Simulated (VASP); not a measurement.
Runs of VASP 6.6.1 on CdSe. The structure is that of space group P6_3mc (No. 186), or close to it. The cells are those of the table. 

```csv
cell,gap on the mesh (eV),pressure (GPa),largest force (eV/Å)
"a = 4.243, b = 4.243, c = 7.211 Å, angles 90.0, 90.0, 120.0°, 4 atoms",0.45,-0.9,0.45
"a = 4.271, b = 4.271, c = 7.115 Å, angles 90.0, 90.0, 120.0°, 4 atoms",0.45,(a),0.37
"a = 4.300, b = 4.300, c = 7.020 Å, angles 90.0, 90.0, 120.0°, 4 atoms",(b),-1.3,0.27
"a = 4.386, b = 4.386, c = 6.747 Å, angles 90.0, 90.0, 120.0°, 4 atoms",0.38,-1.4,0.13
```

Alike in all rows: task single point; level LDA; potentials or basis VASP PAW LDA potentials, release 64 (Cd, Se); no spin polarisation; k mesh 5 × 5 × 3; cutoff (eV) 500; smearing gaussian 0.02 eV.

Question: Estimate the missing entries.

Answer: (a) -1.2; (b) 0.46.

Caveats: semilocal functionals underestimate gaps, and a narrow one can read as zero.

A k mesh can miss the band edges, and the runs leave out spin-orbit coupling on Cd, Se.

Time and hardware: 4 timed runs behind this (LDA single point; inputs of 4 atoms) took 20 to 39 s of wall time each, on one MPI rank of Intel Xeon 8481C. Launch command: `mpirun -np 1 vasp_std > vasp.out`. The hosts were shared with other jobs, which can slow a run.
